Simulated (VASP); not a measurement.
# KNd2Sb3 (P-3m1) in VASP: relaxation of cell and atoms with PBE

Aim: the relaxation of cell and atoms of KNd2Sb3 with PBE.

All numbers are computed with VASP 6.6.1; they aren't measurements. Logs are shortened: lines on timing, memory, paths and dates and some standing lists are left out, and cuts for length are marked.

### 1 The cell of the first run

It takes space group P-3m1 (No. 164, trigonal). Conventional cell: a = 4.483 Å, b = 4.483 Å, c = 12.310 Å, α = 90.00°, β = 90.00°, γ = 120.00°. K (site symmetry -3m) has 6 Sb at 3.57 Å and 6 K at 4.48 Å within 4.7 Å. Within 4.1 Å of Nd (site symmetry 3m) lie 6 Sb at 3.15 to 3.21 Å. Sb (site symmetry 3m) has 3 Nd at 3.15 Å and 3 K at 3.57 Å within 4.1 Å. Within 4.2 Å of Sb (site symmetry -3m) lie 6 Nd at 3.21 Å.

The cell was generated, and may not be a known phase.

### 2 Relaxation of cell and atoms, PBE

The input, INCAR:

```
SYSTEM = KNd2Sb3
PREC = Accurate ; ENCUT = 500
EDIFF = 1E-7 ; ISMEAR = 0
SIGMA = 0.1 ; LREAL = .FALSE.
LASPH = .TRUE. ; NELM = 200
ALGO = Normal ; ISIF = 3
LWAVE = .FALSE. ; LCHARG = .FALSE.
GGA = PE ; IBRION = 2
NSW = 100 ; EDIFFG = -0.01
GGA_COMPAT = .FALSE. ; NELMIN = 4
LMAXMIX = 6
```

The input, KPOINTS:

```
Automatic mesh
0
G
  12 12 4
  0 0 0
```

The input, POSCAR:

```
KNd2Sb3
1.0
    4.4830027811      0.0000000000      0.0000000000
   -2.2415013905      3.8823942936      0.0000000000
    0.0000000000      0.0000000000     12.3097911081
K Nd Sb
1 2 3
Direct
    0.0000000000      0.0000000000      0.0000000000
    0.3333333333      0.6666666667      0.6547823666
    0.6666666667      0.3333333333      0.3452176334
    0.3333333333      0.6666666667      0.1997029031
    0.0000000000      0.0000000000      0.5000000000
    0.6666666667      0.3333333333      0.8002970969
```

Potentials or basis: VASP PAW PBE potentials, release 64 (K_sv, Nd_3, Sb), 4f in core.

Run with:

```bash
$ cat potpaw_PBE.64/K_sv/POTCAR potpaw_PBE.64/Nd_3/POTCAR potpaw_PBE.64/Sb/POTCAR > POTCAR
$ mpirun -np 1 vasp_std > vasp.out
```

OUTCAR:

```text
SYSTEM = KNd2Sb3
   PREC = Accurate
   ENCUT = 500
   EDIFF = 1E-7
   ISMEAR = 0
   LREAL = .FALSE.
   LASPH = .TRUE.
   NELM = 200
   ISIF = 3
   GGA = PE
   IBRION = 2
   NSW = 100
   EDIFFG = -0.01
   NELMIN = 4

 ion  position               nearest neighbor table
   1  0.000  0.000  0.000-   4 3.57   6 3.57   4 3.57   6 3.57   6 3.57   4 3.57
   2  0.333  0.667  0.655-   6 3.15   6 3.15   6 3.15   5 3.21   5 3.21   5 3.21
   3  0.667  0.333  0.345-   4 3.15   4 3.15   4 3.15   5 3.21   5 3.21   5 3.21
   4  0.333  0.667  0.200-   3 3.15   3 3.15   3 3.15   1 3.57   1 3.57   1 3.57
   5  0.000  0.000  0.500-   2 3.21   3 3.21   2 3.21   3 3.21   3 3.21   2 3.21
   6  0.667  0.333  0.800-   2 3.15   2 3.15   2 3.15   1 3.57   1 3.57   1 3.57

  LATTYP: Found a hexagonal cell.
 ALAT       =     4.4830027811
 C/A-ratio  =     2.7458807655

  Lattice vectors:

 A1 = (   4.4830027811,   0.0000000000,   0.0000000000)
 A2 = (  -2.2415013905,   3.8823942936,   0.0000000000)
 A3 = (   0.0000000000,   0.0000000000,  12.3097911081)

Analysis of symmetry for initial positions (statically):
=====================================================================
 Subroutine PRICEL returns:
 Original cell was already a primitive cell.

 Routine SETGRP: Setting up the symmetry group for a
 hexagonal supercell.

 Subroutine GETGRP returns: Found 12 space group operations
 (whereof 12 operations were pure point group operations)
 out of a pool of 24 trial point group operations.

The static configuration has the point symmetry D_3d.

Analysis of symmetry for dynamics (positions and initial velocities):
=====================================================================
 Subroutine PRICEL returns:
 Original cell was already a primitive cell.

 Routine SETGRP: Setting up the symmetry group for a
 hexagonal supercell.

 Subroutine GETGRP returns: Found 12 space group operations
 (whereof 12 operations were pure point group operations)
 out of a pool of 24 trial point group operations.

The dynamic configuration has the point symmetry D_3d.

 Subroutine INISYM returns: Found 12 space group operations
 (whereof 12 operations are pure point group operations),
 and found     1 'primitive' translations

----------------------------------------------------------------------------------------

                                     Primitive cell

  volume of cell :     214.2493

  direct lattice vectors                    reciprocal lattice vectors
     4.483002781  0.000000000  0.000000000     0.223064774  0.128786507  0.000000000
    -2.241501390  3.882394294  0.000000000     0.000000000  0.257573014  0.000000000
     0.000000000  0.000000000 12.309791108     0.000000000  0.000000000  0.081236147

  length of vectors
     4.483002781  4.483002781 12.309791108     0.257573014  0.257573014  0.081236147

  position of ions in fractional coordinates (direct lattice)
     0.000000000  0.000000000  0.000000000
     0.333333333  0.666666667  0.654782367
     0.666666667  0.333333333  0.345217633
     0.333333333  0.666666667  0.199702903
     0.000000000  0.000000000  0.500000000
     0.666666667  0.333333333  0.800297097

  ion indices of the primitive-cell ions
   primitive index   ion index
                 1           1
                 2           2
                 3           3
                 4           4
                 5           5
                 6           6

----------------------------------------------------------------------------------------

 KPOINTS: Automatic mesh

Automatic generation of k-mesh.
 Grid dimensions read from file:
 generate k-points for:   12   12    4

 Generating k-lattice:

  Cartesian coordinates                     Fractional coordinates (reciprocal lattice)
     0.018588731  0.010732209  0.000000000     0.083333333  0.000000000  0.000000000
     0.000000000  0.021464418  0.000000000     0.000000000  0.083333333  0.000000000
     0.000000000  0.000000000  0.020309037     0.000000000  0.000000000  0.250000000

  Length of vectors
     0.021464418  0.021464418  0.020309037

  Shift w.r.t. Gamma in fractional coordinates (k-lattice)
     0.000000000  0.000000000  0.000000000

 Subroutine IBZKPT returns following result:
 ===========================================

 Found     69 irreducible k-points:

 Following reciprocal coordinates:
            Coordinates               Weight
  0.000000  0.000000  0.000000      1.000000
  0.083333  0.000000  0.000000      6.000000
  0.166667  0.000000  0.000000      6.000000
  0.250000  0.000000  0.000000      6.000000
  0.333333  0.000000  0.000000      6.000000
  0.416667  0.000000  0.000000      6.000000
[... 16 lines left out ...]
  0.166667  0.000000  0.250000      6.000000
  0.000000  0.166667  0.250000      6.000000
 [... further k-points ...]
   k-points           NKPTS =     69   k-points in BZ     NKDIM =     69   number of bands    NBANDS=     27
   number of dos      NEDOS =    301   number of ions     NIONS =      6
   total plane-waves  NPLWV = 116640
   dimension x,y,z NGX =    36 NGY =   36 NGZ =   90
   dimension x,y,z NGXF=    72 NGYF=   72 NGZF=  180
   ions per type =               1   2   3
   NGX,Y,Z   is equivalent  to a cutoff of  13.35, 13.35, 12.15 a.u.
   NGXF,Y,Z  is equivalent  to a cutoff of  26.70, 26.70, 24.31 a.u.
 SYSTEM =  KNd2Sb3
   PREC   = accura    normal or accurate (medium, high low for compatibility)
   ISTART =      0    job   : 0-new  1-cont  2-samecut
   ICHARG =      2    charge: 1-file 2-atom 10-const
   ISPIN  =      1    spin polarized calculation?
   LNONCOLLINEAR =      F non collinear calculations
   LSORBIT =      F    spin-orbit coupling
   LASPH  =      T    aspherical Exc in radial PAW
   ENCUT  =  500.0 eV  36.75 Ry    6.06 a.u.   8.17  8.17 22.44*2*pi/ulx,y,z
   NELM   =    200;   NELMIN=  4; NELMDL= -5     # of ELM steps
   EDIFF  = 0.1E-06   stopping-criterion for ELM
   LREAL  =      F    real-space projection
   EDIFFG = -.1E-01   stopping-criterion for IOM
   NSW    =    100    number of steps for IOM
   IBRION =      2    ionic relax: 0-MD 1-quasi-New 2-CG
   NFREE  =      1    steps in history (QN), initial steepest desc. (CG)
   ISIF   =      3    stress and relaxation
   ISYM   =      2    0-nonsym 1-usesym 2-fastsym
   POTIM  = 0.5000    time-step for ionic-motion
   TEBEG  =    0.0;   TEEND  =   0.0 temperature during run
   PSTRESS=    0.0 pullay stress
   NELECT =      46.0000    total number of electrons
   NUPDOWN=      -1.0000    fix difference up-down
   EMIN   =  10.00;   EMAX   =-10.00  energy-range for DOS
   EFERMI =   0.00;   METHOD = LEGACY
   ISMEAR =     0;   SIGMA  =   0.10  broadening in eV -4-tet -1-fermi 0-gaus
   EFERMI_NEDOS =   21; number of points for ismear=-14 and -15
   IALGO  =     38    algorithm
   IMIX   =      4    mixing-type and parameters
     AMIX     =   0.40;   BMIX     =  1.00
     AMIX_MAG =   1.60;   BMIX_MAG =  1.00
  volume/ion in A,a.u.               =      35.71       240.97
  Fermi-wavevector in a.u.,A,eV,Ry     =   0.980289  1.852478 13.074755  0.960967
  Thomas-Fermi vector in A             =   2.111208
   LORBIT       =      0    0 simple, 1 ext, 2 COOP (PROOUT), +10 PAW based schemes
   GGA     = PE    functional components
   LHFCALC =     F    Hartree Fock is set to
   AEXX    =    0.0000 exact exchange contribution
   IVDW    =     0    specifies the selected vdW correction
   LEPSILON=     F    determine dielectric tensor
   LRPA    =     F    only Hartree local field effects (RPA)
 conjugate gradient relaxation of ions
 non-spin polarized calculation
 Gauss-broadening in eV      SIGMA  =   0.10
  energy-cutoff  :      500.00
  volume of cell :      214.25
 maximum number of plane-waves:      5457
 NGX is ok and might be reduce to    36

--------------------------------------- Ionic step        1  -------------------------------------------

 number of electron      46.0000003 magnetization

 Free energy of the ion-electron system (eV)
  ---------------------------------------------------
  ext. energy  EPLUGINS =         0.00000000
  ---------------------------------------------------
  free energy    TOTEN  =       -27.16859022 eV

  energy without entropy =      -27.13726113  energy(sigma->0) =      -27.15292568

------------------------ aborting loop because EDIFF is reached ----------------------------------------

  FORCE on cell =-STRESS in cart. coord.  units (eV):
  Direction    XX          YY          ZZ          XY          YZ          ZX
  --------------------------------------------------------------------------------------
  -------------------------------------------------------------------------------------
  Total        0.6207335      0.6207335      0.9503213      0.0000000      0.0000000     -0.0000000
  in kB        4.6419071      4.6419071      7.1065977      0.0000000      0.0000000     -0.0000000
  external PRESSURE =       5.4634707 kB  Pullay stress =       0.0000000 kB
[... 101 lines left out ...]
  FREE ENERGIE OF THE ION-ELECTRON SYSTEM (eV)
  ---------------------------------------------------
  free  energy   TOTEN  =       -27.1740705518 eV

  energy  without entropy=      -27.1421530558  energy(sigma->0) =      -27.15811180

[... ionic steps 4 to 13 ...]

--------------------------------------- Ionic step       14  -------------------------------------------

 number of electron      46.0000000 magnetization

------------------------ aborting loop because EDIFF is reached ----------------------------------------

  FORCE on cell =-STRESS in cart. coord.  units (eV):
  Direction    XX          YY          ZZ          XY          YZ          ZX
  --------------------------------------------------------------------------------------
  -------------------------------------------------------------------------------------
  Total        0.0969808      0.0969808      0.1354294      0.0000000      0.0000000     -0.0000000
  in kB        0.7169126      0.7169126      1.0011372      0.0000000      0.0000000     -0.0000000
  external PRESSURE =       0.8116542 kB  Pullay stress =       0.0000000 kB
[... 65 lines left out ...]
  energy  without entropy=      -27.1456117280  energy(sigma->0) =      -27.16192261

--------------------------------------- Ionic step       16  -------------------------------------------

 number of electron      45.9999999 magnetization

 Free energy of the ion-electron system (eV)
  ---------------------------------------------------
  ext. energy  EPLUGINS =         0.00000000
  ---------------------------------------------------
  free energy    TOTEN  =       -27.17842289 eV

  energy without entropy =      -27.14592066  energy(sigma->0) =      -27.16217178

 E-fermi :   3.0729     XC(G=0):  -8.7302

 val. band max:        3.0656997568   @ k =   0.2500   0.0833   0.2500
 cond. band min:       3.0772837388   @ k =  -0.0833   0.3333   0.2500
 fundamental gap:      0.0115839820
 Fermi energy:         3.0729468558

 k-point     1 :       0.0000    0.0000    0.0000
  band No.  band energies     occupation
      1     -34.5591      2.00000
      2     -34.5560      2.00000
      3     -26.9962      2.00000
      4     -15.7872      2.00000
      5     -15.7002      2.00000
      6     -15.6272      2.00000
[... 709 lines left out ...]
     26       5.4857      0.00000
     27       5.5589      0.00000

 [... further k-points ...]

------------------------ aborting loop because EDIFF is reached ----------------------------------------

  FORCE on cell =-STRESS in cart. coord.  units (eV):
  Direction    XX          YY          ZZ          XY          YZ          ZX
  --------------------------------------------------------------------------------------
  -------------------------------------------------------------------------------------
  Total        0.0298922      0.0298922      0.0474546      0.0000000      0.0000000     -0.0000000
  in kB        0.2210897      0.2210897      0.3509861      0.0000000      0.0000000     -0.0000000
  external PRESSURE =       0.2643885 kB  Pullay stress =       0.0000000 kB
[... 21 lines left out ...]
  FREE ENERGIE OF THE ION-ELECTRON SYSTEM (eV)
  ---------------------------------------------------
  free  energy   TOTEN  =       -27.1784228949 eV

  energy  without entropy=      -27.1459206634  energy(sigma->0) =      -27.16217178

 reached required accuracy - stopping structural energy minimisation
```

Run time: 48 min. Hardware: 1 thread of Intel Xeon Platinum 8559C (Emerald Rapids), shared host; peak memory 0.64 GiB.

Results:

* Free energy: -27.1784 eV
* Relaxed volume: 36.10 Å³/atom
* Relaxed cell: a = 4.437 Å, b = 4.437 Å, c = 12.706 Å, α = 90.00°, β = 90.00°, γ = 120.00°
* Space group after relaxing (to 0.1 Å): P-3m1 (No. 164)
* Energy gained by relaxing: 1.6 meV/atom
* Ionic steps: 16
* Pressure after relaxing: 0.0 GPa
* Largest force after relaxing: 0.006 eV/Å
* Band gap on the k mesh: zero (bands 23 and 24 overlap by 1.97 eV)

Forces in eV/Å, atoms in the order of the input:
```
K    0.000  0.000  0.000
Nd   0.000  0.000 -0.002
Nd   0.000  0.000  0.002
Sb   0.000  0.000 -0.006
Sb   0.000  0.000  0.000
Sb   0.000  0.000  0.006
```

Step by step:
```
step  energy change (eV)  largest force (eV/Å)  pressure (GPa)  volume (Å³)
   1              0.0000                0.0140            0.55       214.25
   2             -0.0052                0.0544           -0.14       218.05
   3             -0.0055                0.0422           -0.02       217.36
   4             -0.0061                0.0310           -0.02       217.41
   5             -0.0073                0.0479           -0.01       217.56
   6             -0.0067                0.1016            0.01       217.82
   7             -0.0076                0.0663            0.00       217.65
   8             -0.0083                0.0447           -0.01       217.66
   9             -0.0091                0.0203           -0.02       217.68
  10             -0.0092                0.0220            0.02       217.38
  11             -0.0093                0.0270            0.12       216.51
  12             -0.0093                0.0256            0.09       216.76
  13             -0.0094                0.0246            0.09       216.75
  14             -0.0095                0.0219            0.08       216.74
  15             -0.0096                0.0164            0.06       216.70
  16             -0.0098                0.0055            0.03       216.62
```

Final structure:
```yaml
crystal:
  lattice:
    - [4.43692, 0.00000, 0.00000]
    - [-2.21846, 3.84248, 0.00000]
    - [0.00000, 0.00000, 12.70592]
  atoms:
    - { symbol: K, position: [0.00000, 0.00000, 0.00000] }
    - { symbol: Nd, position: [0.33333, 0.66667, 0.65263] }
    - { symbol: Nd, position: [0.66667, 0.33333, 0.34737] }
    - { symbol: Sb, position: [0.33333, 0.66667, 0.19904] }
    - { symbol: Sb, position: [0.00000, 0.00000, 0.50000] }
    - { symbol: Sb, position: [0.66667, 0.33333, 0.80096] }
```

Caveat: spin-orbit coupling is left out, which moves the levels of the heavy elements; the 4f electrons are frozen in the core, so they carry no moment and show no levels. Spin polarisation is off, so any magnetic state and its effect on volume and gap are missing.
